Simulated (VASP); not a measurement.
## B16H3N17: single point with PBE

B16H3N17, a slab with vacuum:

```
B N H
1.0
    10.04000    0.00000    0.00000
    -5.02000    8.69490    0.00000
     0.00000    0.00000   12.00000
B N H
16 17 3
Direct
  0.99230 0.99485 0.06226
  0.99230 0.24478 0.06221
  0.99237 0.49482 0.06201
  0.99237 0.74487 0.06206
  0.24242 0.99484 0.06222
  0.24234 0.24483 0.06238
  0.24239 0.49488 0.06217
  0.24258 0.74495 0.06145
  0.49240 0.99470 0.06190
  0.49232 0.24474 0.06231
  0.49232 0.49487 0.06231
  0.49238 0.74502 0.06183
  0.74216 0.99477 0.06197
  0.74224 0.24464 0.06183
  0.74230 0.49480 0.06212
  0.74225 0.74492 0.06195
  0.15902 0.07817 0.06236
  0.15901 0.32816 0.06233
  0.15901 0.57815 0.06190
  0.15901 0.82817 0.06196
  0.40903 0.07814 0.06225
  0.40901 0.32816 0.06242
  0.40902 0.57820 0.06224
  0.40897 0.82814 0.06057
  0.65903 0.07819 0.06120
  0.65900 0.32816 0.06212
  0.65900 0.57817 0.06218
  0.65902 0.82816 0.06144
  0.90899 0.07816 0.06224
  0.90901 0.32816 0.06205
  0.90901 0.57816 0.06203
  0.90901 0.82817 0.06213
  0.53169 0.90271 0.36736
  0.56687 0.83202 0.40124
  0.59220 0.00561 0.40782
  0.41950 0.85846 0.39086
```

```json
{
  "Program": "VASP 6.6.1",
  "Task": "single point",
  "Functional": "PBE",
  "Potentials or basis": "VASP PAW PBE potentials, release 64 (B, N, H)",
  "Cutoff": "520 eV",
  "k mesh": "1 × 1 × 1",
  "Occupations": "gaussian, width 0.02 eV",
  "Spin": "no spin polarisation",
  "Dipole correction": "no",
  "Further INCAR settings": "LREAL = Auto; ALGO = Normal; EDIFF = 1e-06; NBANDS = 92; NELMDL = -8"
}
```

```
Largest force          : 0.073 eV/Å
Band gap on the k mesh : 4.91 eV
```

Forces in eV/Å, atoms in the order of the input:
```
B   -0.002  0.000  0.000
B   -0.002 -0.001  0.001
B   -0.004 -0.003 -0.003
B   -0.003 -0.002 -0.003
B    0.006  0.004 -0.003
B    0.002  0.001  0.003
B    0.005  0.001 -0.003
B   -0.007 -0.003  0.004
B    0.009  0.000  0.000
B    0.003 -0.003  0.000
B   -0.001  0.002 -0.001
B    0.002  0.009 -0.001
B   -0.003  0.001  0.000
B    0.000 -0.004  0.003
B   -0.001 -0.002  0.000
B   -0.001  0.001  0.001
N   -0.002 -0.001  0.000
N   -0.001  0.000  0.000
N    0.001  0.007  0.001
N    0.005 -0.003  0.001
N   -0.009  0.002  0.000
N   -0.003 -0.001  0.000
N   -0.002 -0.008  0.001
N   -0.003 -0.004 -0.001
N   -0.001  0.002 -0.003
N   -0.001  0.003 -0.001
N    0.001 -0.001  0.000
N    0.001 -0.003 -0.001
N    0.002  0.000  0.000
N    0.002  0.003  0.000
N    0.001  0.002  0.002
N    0.002  0.000  0.001
N   -0.014 -0.009  0.071
H    0.003 -0.002 -0.023
H   -0.001  0.005 -0.022
H    0.014  0.008 -0.026
```

Levels at points of the mesh, in eV from the valence-band top:
```
           k point  band 65  band 66  band 67  band 68  band 69  band 70  band 71  band 72
(0.00, 0.00, 0.00)    -0.27    -0.26    -0.26     0.00     4.91     5.42     5.42     5.42
```

Wall time 11 min on 1 thread of Intel Xeon 8259CL, on a shared host, peak memory 1 GiB.

Caveat: the k points lie up to 0.72 Å⁻¹ apart; there is no dipole correction, which matters where the two faces differ.
